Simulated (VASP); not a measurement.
# GdO (P-6m2) in VASP: a series of runs, part 2 of 2

VASP 6.6.1. Earlier steps stand in the parts before.

## (3) Single point, LDA+U, collinear spin, ferromagnetic start

The input, INCAR:

```
ALGO = Normal ; EDIFF = 1E-6
ENCUT = 520 ; GGA = CA
ISIF = 2 ; ISMEAR = -1
ISPIN = 2 ; LASPH = True
LCHARG = False ; LDAU = True
LDAUJ = 0 0 ; LDAUL = 3 -1
LDAUPRINT = 1 ; LDAUTYPE = 2
LDAUU = 5 0 ; LMAXMIX = 6
LORBIT = 11 ; LREAL = False
LWAVE = False ; MAGMOM = 7 0
NBANDS = 23 ; NELM = 150
PREC = Accurate ; SIGMA = 0.05
```

The input, KPOINTS:

```
k-points
0
Gamma
  10 10 9
```

The input, POSCAR:

```
GdO
1.0
    3.1132995800      0.0000000000      0.0000000000
   -1.5566497900      2.6961965200      0.0000000000
    0.0000000000      0.0000000000      3.0384261400
Gd O
1 1
Direct
    0.0000000000      0.0000000000      0.0000000000
    0.6666666667      0.3333333333      0.5000000000
```

Potentials or basis: VASP PAW PBE potentials, release 64 (Gd, O).

Run with:

```
$ cat potpaw_PBE.64/Gd/POTCAR potpaw_PBE.64/O/POTCAR > POTCAR
$ mpirun -np 1 vasp_std > vasp.out
```

Wall time 75 s (1 thread of AMD EPYC 9R45 (Zen 5), shared host); peak memory 0.16 GiB.

Results (log left out):

| Property | Result |
| --- | --- |
| Free energy | -22.3101 eV |
| Pressure | 21.3 GPa |
| Net moment | 7.41 μB per cell |
| Site moments | Gd +7.05; O -0.03 μB |
| Valence electrons inside the program's atomic spheres | Gd 15.44; O 5.02 |

Stress tensor (GPa, compression positive):
```
22.11  0.00  0.00
 0.00 22.11  0.00
 0.00  0.00 19.82
```

Levels at points of the mesh, in eV from the Fermi level:
Spin up:
| k point | band 14 | band 15 | band 16 | band 17 | band 18 | band 19 |
| --- | --- | --- | --- | --- | --- | --- |
| (0.00, 0.00, 0.00) | -5.48 | -4.26 | -2.89 | 0.63 | 3.36 | 3.36 |
| (0.50, 0.00, 0.00) | -5.76 | -4.44 | -2.38 | 3.40 | 5.18 | 5.24 |
Spin down:
```tsv
k point	band 6	band 7	band 8	band 9	band 10	band 11
(0.00, 0.00, 0.00)	-5.47	-5.47	-4.49	-1.90	0.50	2.40
(0.50, 0.00, 0.00)	-7.20	-6.08	-4.73	-1.46	2.19	2.26
```

Eigenvalues of the final occupation matrices:
```
    site  spin  trace                         eigenvalues
site 1 f     1   6.94  0.99 0.99 0.99 0.99 0.99 0.99 0.99
site 1 f     2   0.06  0.00 0.01 0.01 0.01 0.01 0.01 0.01
```

Caveat: the PAW data sets were made with another functional, which shifts forces and pressure a little; spin-orbit coupling is left out, which moves the levels of the heavy elements; a cell with one magnetic atom can't hold antiferromagnetic order, which such compounds often take. The state reached can hang on the start; a lower one may exist.

## (4) Density of states, revPBE, collinear spin, ferromagnetic start

POSCAR is that of step 3.

The input, INCAR.step1:

```
PREC     = Accurate       # precision mode
ENCUT    = 520            # plane-wave cutoff, eV
EDIFF    = 1E-6           # SCF threshold, eV
ISMEAR   = -1             # smearing method
SIGMA    = 0.05           # smearing width, eV
LREAL    = F              # projectors in reciprocal space
LASPH    = T              # aspherical terms in the spheres
NELM     = 150            # most SCF steps
ALGO     = Normal         # electronic algorithm
ISIF     = 2              # what is computed and relaxed
LWAVE    = F              # write WAVECAR
LCHARG   = T              # write CHGCAR
ISPIN    = 2              # spin polarisation
MAGMOM   = 7 0            # initial moments
LMAXMIX  = 6              # l up to which the mixer works
GGA      = RE             # functional
NBANDS   = 23             # bands
```

The input, KPOINTS.step1:

```
regular mesh
0
Gamma
  6 6 5
```

The input, INCAR.step2:

```
PREC     = Accurate       # precision mode
ENCUT    = 520            # plane-wave cutoff, eV
EDIFF    = 1E-6           # SCF threshold, eV
ISMEAR   = -5             # smearing method
SIGMA    = 0.05           # smearing width, eV
LREAL    = F              # projectors in reciprocal space
LASPH    = T              # aspherical terms in the spheres
NELM     = 150            # most SCF steps
ALGO     = Normal         # electronic algorithm
ISIF     = 2              # what is computed and relaxed
LWAVE    = F              # write WAVECAR
LCHARG   = F              # write CHGCAR
ISPIN    = 2              # spin polarisation
MAGMOM   = 7 0            # initial moments
LORBIT   = 10             # projections on sites
LMAXMIX  = 6              # l up to which the mixer works
GGA      = RE             # functional
NEDOS    = 2001           # points of the DOS
ICHARG   = 11             # starting density
```

The input, KPOINTS.step2:

```
regular mesh
0
Gamma
  9 9 8
```

Run with:

```
$ cat potpaw_PBE.64/Gd/POTCAR potpaw_PBE.64/O/POTCAR > POTCAR
$ cp INCAR.step1 INCAR
$ cp KPOINTS.step1 KPOINTS
$ mpirun -np 1 vasp_std > vasp.out
$ cp INCAR.step2 INCAR
$ cp KPOINTS.step2 KPOINTS
$ mpirun -np 1 vasp_std > vasp.out
```

Wall time 1.7 min (1 thread of AMD EPYC 7R13 (Zen 3), shared host); peak memory 0.16 GiB.

It converged, with:

| Quantity | Value |
| --- | --- |
| Net moment | 7.52 μB per cell |
| Site moments | Gd +6.97; O -0.02 μB |
| Valence electrons inside the program's atomic spheres | Gd 15.49; O 5.07 |

Levels at points of the mesh, in eV from the Fermi level:
Spin up:
```csv
k point,band 14,band 15,band 16,band 17,band 18,band 19
"(0.00, 0.00, 0.00)",-4.41,-3.51,-2.90,0.73,3.47,3.47
"(0.00, 0.00, 0.50)",-3.84,-3.84,1.43,1.43,1.56,4.35
```
Spin down:
```
           k point  band 6  band 7  band 8  band 9  band 10  band 11
(0.00, 0.00, 0.00)   -5.34   -5.34   -4.45   -1.31    -0.15     0.76
(0.00, 0.00, 0.50)   -7.44   -5.39   -5.39    0.17     0.49     0.99
```

Caveat: the k points lie up to 0.41 Å⁻¹ apart; the PAW data sets were made with another functional, which shifts forces and pressure a little; spin-orbit coupling is left out, which moves the levels of the heavy elements; a cell with one magnetic atom can't hold antiferromagnetic order, which such compounds often take; without U or exact exchange the f levels are misplaced, which can close gaps and shift moments and volumes; tetrahedron occupations give inexact forces and stress in metals. The state reached can hang on the start; a lower one may exist.

## (5) Density of states, BLYP, collinear spin, ferromagnetic start

POSCAR is that of step 4.

The input, INCAR.step1:

```
SYSTEM = GdO
PREC     = Accurate       ! precision mode
ENCUT    = 520            ! plane-wave cutoff, eV
EDIFF    = 1E-6           ! SCF threshold, eV
ISMEAR   = -1             ! smearing method
SIGMA    = 0.05           ! smearing width, eV
LREAL    = .False.        ! projectors in reciprocal space
LASPH    = .True.         ! aspherical terms in the spheres
NELM     = 150            ! most SCF steps
ALGO     = Normal         ! electronic algorithm
ISIF     = 2              ! what is computed and relaxed
LWAVE    = .False.        ! write WAVECAR
LCHARG   = .True.         ! write CHGCAR
ISPIN    = 2              ! spin polarisation
MAGMOM   = 7 0            ! initial moments
LMAXMIX  = 6              ! l up to which the mixer works
GGA      = B5             ! functional
ALDAX    = 1.0          
AGGAX    = 1.0          
AGGAC    = 1.0          
ALDAC    = 0.0          
NBANDS   = 23             ! bands
```

The input, KPOINTS.step1:

```
Automatic mesh
0
Gamma
  6 6 5
  0 0 0
```

The input, INCAR.step2:

```
SYSTEM = GdO
PREC     = Accurate       ! precision mode
ENCUT    = 520            ! plane-wave cutoff, eV
EDIFF    = 1E-6           ! SCF threshold, eV
ISMEAR   = -5             ! smearing method
SIGMA    = 0.05           ! smearing width, eV
LREAL    = .False.        ! projectors in reciprocal space
LASPH    = .True.         ! aspherical terms in the spheres
NELM     = 150            ! most SCF steps
ALGO     = Normal         ! electronic algorithm
ISIF     = 2              ! what is computed and relaxed
LWAVE    = .False.        ! write WAVECAR
LCHARG   = .False.        ! write CHGCAR
ISPIN    = 2              ! spin polarisation
MAGMOM   = 7 0            ! initial moments
LORBIT   = 11             ! projections on sites
LMAXMIX  = 6              ! l up to which the mixer works
GGA      = B5             ! functional
ALDAX    = 1.0          
AGGAX    = 1.0          
AGGAC    = 1.0          
ALDAC    = 0.0          
NEDOS    = 2001           ! points of the DOS
ICHARG   = 11             ! starting density
```

The input, KPOINTS.step2:

```
Automatic mesh
0
Gamma
  9 9 8
  0 0 0
```

Run with:

```
$ cat potpaw_PBE.64/Gd/POTCAR potpaw_PBE.64/O/POTCAR > POTCAR
$ cp INCAR.step1 INCAR
$ cp KPOINTS.step1 KPOINTS
$ mpirun -np 1 vasp_std > vasp.out
$ cp INCAR.step2 INCAR
$ cp KPOINTS.step2 KPOINTS
$ mpirun -np 1 vasp_std > vasp.out
```

Run time: 2.2 min. Hardware: 1 thread of AMD EPYC 7R13 (Zen 3), shared host; peak memory 0.16 GiB.

It converged, with:

```
Net moment                                            : 6.76 μB per cell
Site moments                                          : Gd +6.63; O -0.01 μB
Valence electrons inside the program's atomic spheres : Gd 15.53; O 5.08
```

Levels at points of the mesh, in eV from the Fermi level:
Spin up:
| k point | band 11 | band 12 | band 13 | band 14 | band 15 | band 16 | band 17 | band 18 | band 19 | band 20 |
| --- | --- | --- | --- | --- | --- | --- | --- | --- | --- | --- |
| (0.00, 0.00, 0.00) | -4.14 | -3.98 | -3.98 | -3.86 | -3.27 | -2.40 | 1.33 | 3.70 | 3.70 | 6.79 |
| (0.00, 0.00, 0.50) | -3.97 | -3.97 | -3.86 | -3.49 | -3.49 | 1.73 | 1.73 | 2.00 | 4.46 | 4.46 |
Spin down:
```csv
k point,band 5,band 6,band 7,band 8,band 9,band 10,band 11,band 12,band 13,band 14
"(0.00, 0.00, 0.00)",-19.70,-5.48,-5.48,-4.57,-1.84,-0.31,0.84,0.84,0.87,0.87
"(0.00, 0.00, 0.50)",-16.94,-7.59,-5.48,-5.48,-0.12,0.52,1.10,1.10,1.13,1.13
```

Caveat: the k points lie up to 0.41 Å⁻¹ apart; the PAW data sets were made with another functional, which shifts forces and pressure a little; spin-orbit coupling is left out, which moves the levels of the heavy elements; a cell with one magnetic atom can't hold antiferromagnetic order, which such compounds often take; without U or exact exchange the f levels are misplaced, which can close gaps and shift moments and volumes; tetrahedron occupations give inexact forces and stress in metals. The state reached can hang on the start; a lower one may exist.

## (6) Summary

| task | level | U | k mesh | k mesh for the DOS | occupations for the DOS | gap on the mesh (eV) | pressure (GPa) | moment (μB) |
| --- | --- | --- | --- | --- | --- | --- | --- | --- |
| single point | LDA+U | Gd f U = 4.0 eV | 10 × 10 × 9 | - | - | none | 20.7 | 7.37 |
| single point | LDA+U | Gd f U = 5.0 eV | 10 × 10 × 9 | - | - | none | 21.3 | 7.41 |
| density of states | revPBE | - | 6 × 6 × 5 | 9 × 9 × 8 | tetrahedron | - | - | 7.52 |
| density of states | BLYP | - | 6 × 6 × 5 | 9 × 9 × 8 | tetrahedron | - | - | 6.76 |

Alike in all rows: potentials or basis VASP PAW PBE potentials, release 64 (Gd, O); spin collinear, ferromagnetic start; cell as given; cutoff (eV) 520; smearing fermi-dirac 0.05 eV.

Caveats: some runs use coarse meshes; the PAW data sets were made with another functional, which shifts forces and pressure a little; spin-orbit coupling is left out, which moves the levels of the heavy elements; a cell with one magnetic atom can't hold antiferromagnetic order, which such compounds often take; without U or exact exchange the f levels are misplaced, which can close gaps and shift moments and volumes (some runs); tetrahedron occupations give inexact forces and stress in metals (some runs).

Total energies depend on the potentials used, so only differences within one code and one set of settings carry meaning.
